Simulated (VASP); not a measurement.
**Mg2SO: single point with PBEsol**

Mg2SO:

```
O Mg S
1.0
     3.67487    0.00000    0.00000
     0.00000    3.67487    0.00000
     0.00000    0.00000    4.88397
O Mg S
1 2 1
Direct
  0.00000 0.00000 0.00000
  0.00000 0.50000 0.81132
  0.50000 0.00000 0.18868
  0.50000 0.50000 0.50000
```

```
Program             : VASP 6.6.1
Task                : single point
Functional          : PBEsol
Potentials or basis : VASP PAW PBE potentials, release 64 (O, Mg, S)
Cutoff              : 600 eV
k mesh              : 4 × 4 × 4
Occupations         : gaussian, width 0.01 eV
Spin                : no spin polarisation
```

The pressure is -0.2 GPa, the largest force is 0.032 eV/Å and the band gap on the k mesh is 1.50 eV (least direct gap 1.65 eV).

Forces in eV/Å, atoms in the order of the input:
```
O    0.000  0.000  0.000
Mg   0.000  0.000  0.032
Mg   0.000  0.000 -0.032
S    0.000  0.000  0.000
```

Stress tensor (GPa, compression positive):
```
-0.18  0.00  0.00
 0.00 -0.18  0.00
 0.00  0.00 -0.38
```

Levels at points of the mesh, in eV from the valence-band top:
```csv
k point,band 6,band 7,band 8,band 9,band 10,band 11
"(0.00, 0.00, 0.00)",-0.74,-0.15,-0.15,1.50,4.77,6.47
"(0.50, 0.00, 0.00)",-2.00,-1.94,-0.06,4.20,6.43,7.23
"(0.50, 0.50, 0.00)",-1.55,-1.55,-1.50,3.01,4.29,6.86
"(0.00, 0.00, 0.50)",-2.12,-0.33,-0.33,4.53,5.74,7.18
"(0.50, 0.00, 0.50)",-1.09,-0.90,0.00,4.14,6.41,7.24
"(0.50, 0.50, 0.50)",-2.33,-2.31,-1.98,5.52,5.84,6.66
```

Run time: 24 s on 1 thread of Intel Xeon 8481C (shared host), peak memory 0.19 GiB.

Caveat: the k points lie up to 0.43 Å⁻¹ apart; the PAW data sets were made with another functional, which shifts forces and pressure a little. A k mesh can miss the band edges.
